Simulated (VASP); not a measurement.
Pd4Pt:

```
Pd Pt
1.0
     4.12190    0.00000    0.00000
     0.00000    4.12190    0.00000
     0.00000    0.00000    5.31725
Pd Pt
4 1
Cartesian
  0.0000 2.0610 0.0000
  2.0610 0.0000 0.0000
  0.0000 2.0610 2.6586
  2.0610 0.0000 2.6586
  2.0610 2.0610 0.0000
```

The cell was generated, and may not be a known phase.

```yaml
Program: VASP 6.6.1
Task: relaxation of cell and atoms
Functional: PBE
Potentials_or_basis: VASP PAW PBE potentials, release 64 (Pd, Pt)
Cutoff: 600 eV
k_mesh: 4 × 4 × 3
Occupations: gaussian, width 0.2 eV
Spin: no spin polarisation
```

At the start: pressure 51.9 GPa; volume 18.07 Å³/atom.

**Question.** Where does the relaxation end?

**Answer.** Over 8 steps the energy falls by 1117.0 meV/atom and the volume is 24.05 Å³/atom (+33.1 %); space group P4/mmm (No. 123, to 0.1 Å) before and after.

Step by step:
| step | energy change (eV) | largest force (eV/Å) | pressure (GPa) | volume (Å³) |
| --- | --- | --- | --- | --- |
| 1 | 0.0000 | 0.0000 | 51.90 | 90.34 |
| 2 | -2.4297 | 0.0000 | -8.93 | 183.75 |
| 3 | -5.4694 | 0.0000 | -3.47 | 126.99 |
| 4 | -5.4875 | 0.0000 | -2.72 | 125.37 |
| 5 | -5.4949 | 0.0000 | -1.75 | 123.50 |
| 6 | -5.5828 | 0.0000 | 0.30 | 119.59 |
| 7 | -5.5831 | 0.0000 | 0.46 | 119.35 |
| 8 | -5.5848 | 0.0000 | -0.09 | 120.27 |

Final structure:
```xyz
5
Lattice="4.8395 0.0000 0.0000 0.0000 4.8395 0.0000 0.0000 0.0000 5.1353" Properties=species:S:1:pos:R:3 pbc="T T T"
Pd    0.0000    2.4197    0.0000
Pd    2.4197    0.0000    5.1353
Pd    4.8395    2.4197    2.5677
Pd    2.4197    0.0000    2.5677
Pt    2.4197    2.4197    0.0000
```

Caveat: the k points lie up to 0.41 Å⁻¹ apart in the final cell, too coarse for converged energies and pressures of a metal; the volume moved by over 15 % at a fixed basis, so the end points are rough.

Run time: the PBE cell relaxation behind this (5 atoms in its input) took 8.7 min on one MPI rank of AMD EPYC 7R43 (Zen 3). Command: `mpirun -np 1 vasp_std > vasp.out`. The host was shared with other jobs, which can slow a run.
